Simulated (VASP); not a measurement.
A run of VASP 6.6.1:

INCAR

```
  ALGO = Normal
  EDIFF = 1E-6
  ENCUT = 520
  ISIF = 2
  ISMEAR = -1
  LASPH = True
  LCHARG = True
  LELF = True
  LREAL = Auto
  LVHAR = True
  LWAVE = False
  NBANDS = 43
  NELM = 100
  PREC = Accurate
  SIGMA = 0.05
```

File KPOINTS:

```
k-points
0
Gamma
  2 2 2
```

Contents of POSCAR:

```
CdB2H8
1.0
    5.9234150000      0.0000000000      0.0000000000
    0.0000000000      5.9234150000      0.0000000000
    0.0000000000      0.0000000000      6.2339020000
Cd B H
2 4 16
Direct
    0.4902577314      0.4876409976      0.4968637621
    0.0123746184     -0.0000506465      0.9934387804
    0.2644251669      0.7407213575      0.7199824444
    0.8191896060      0.2283648875      0.7380930916
    0.7124606329      0.7613344667      0.2747396414
    0.2829111247      0.2423770747      0.2323584811
    0.1498291104      0.6361870644      0.8674342330
    0.7752453610      0.2242287599      0.9545385859
    0.5104150224      0.7058934753      0.1963457238
    0.5113773052      0.2420563138      0.2449188325
    0.3250152150      0.9319623899      0.7745870885
    0.8628975009      0.0392003599      0.6510849866
    0.7888692587      0.5892377961      0.3971990577
    0.1842180566      0.3609235551      0.3632235476
    0.4402527934      0.6648360785      0.7650104220
    0.6214489446      0.2809865593      0.7052885977
    0.7342892571      0.9332285514      0.3612825482
    0.2242962885      0.0325150272      0.2760229468
    0.1553158102      0.7701975972      0.5434156649
    0.9663682183      0.3611261409      0.6774248296
    0.8202362995      0.7254430088      0.1299827941
    0.2697092809      0.3365288436      0.0600586920
```

Potentials or basis: VASP PAW LDA potentials, release 64 (Cd, B, H).

Launch:

```bash
$ cat potpaw_LDA.64/Cd/POTCAR potpaw_LDA.64/B/POTCAR potpaw_LDA.64/H/POTCAR > POTCAR
$ mpirun -np 1 vasp_std > vasp.out
```

Hardware: 1 thread of Intel(R) Xeon(R) 6975P-C (Granite Rapids) (shared host).

**Question.** Estimate the wall time of this run.

**Answer.** It took 50 s on 1 thread of Intel(R) Xeon(R) 6975P-C (Granite Rapids), with other jobs on the host, peak memory 0.27 GiB. Counts: scf iterations 16, k points 8.
